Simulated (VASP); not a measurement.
Wanted: the native input for a VASP 6.6.1 run.

* Task: single point
* Functional: PBE
* Potentials or basis: VASP PAW PBE potentials, release 64 (O, Cu)
* Cutoff: 520 eV
* k mesh: 12 × 12 × 1
* Occupations: gaussian, width 0.1 eV
* Spin: no spin polarisation
* Dipole correction: yes
* Further INCAR settings: ALGO = Normal; EDIFF = 1e-07; NBANDS = 63

The structure of CuO lies in POSCAR:

```
CuO
1.0
    2.9487853379      0.0000000000      0.0000000000
    0.0075954162      2.9487755559      0.0000000000
    0.0000000000      0.0000000000     29.1655364802
O Cu
6 6
Direct
    0.5001622128      0.5004209493      0.2632570261
    0.5004849002      0.5004243095      0.3453913687
    0.5004957322      0.5005416766      0.4334907168
    0.5006518630      0.5005496526      0.5219000862
    0.5006587221      0.5006943815      0.6099500045
    0.5007850889      0.5007008802      0.6985081581
    0.5003531899      0.0004223155      0.3012570339
    0.0004870928      0.5004792112      0.3894591303
    0.5005780417      0.0005474656      0.4775126755
    0.0006546748      0.5006238380      0.5659873766
    0.5007163545      0.0006917785      0.6543236920
    0.0007914475      0.5007228620      0.7389627312
```

These files were run (other wordings do the same):

INCAR

```
PREC     = Accurate       # precision mode
ENCUT    = 520            # plane-wave cutoff, eV
EDIFF    = 1E-7           # SCF threshold, eV
ISMEAR   = 0              # smearing method
SIGMA    = 0.1            # smearing width, eV
LREAL    = False          # projectors in reciprocal space
LASPH    = True           # aspherical terms in the spheres
NELM     = 100            # most SCF steps
ALGO     = Normal         # electronic algorithm
ISIF     = 2              # what is computed and relaxed
LWAVE    = False          # write WAVECAR
LCHARG   = False          # write CHGCAR
LDIPOL   = True         
IDIPOL   = 3            
DIPOL    = 0.5 0.5 0.500
GGA      = PE             # functional
NBANDS   = 63             # bands
KPAR     = 4
```

KPOINTS

```
regular mesh
0
Gamma
  12 12 1
```

Potentials or basis: VASP PAW PBE potentials, release 64 (O, Cu).

Launch:

```sh
$ cat potpaw_PBE.64/O/POTCAR potpaw_PBE.64/Cu/POTCAR > POTCAR
$ mpirun -np 4 vasp_std > vasp.out
```

It gave:

```
Largest force          : 0.118 eV/Å
Band gap on the k mesh : zero (bands 51 and 52 overlap by 0.56 eV)
```

Caveat: semilocal functionals often make such compounds metallic where correlation or magnetic order opens a gap, which also shifts bond lengths.

It took 10 min on 4 MPI ranks on Intel(R) Xeon(R) 6975P-C (Granite Rapids) (shared host), peak memory 0.93 GiB a rank.
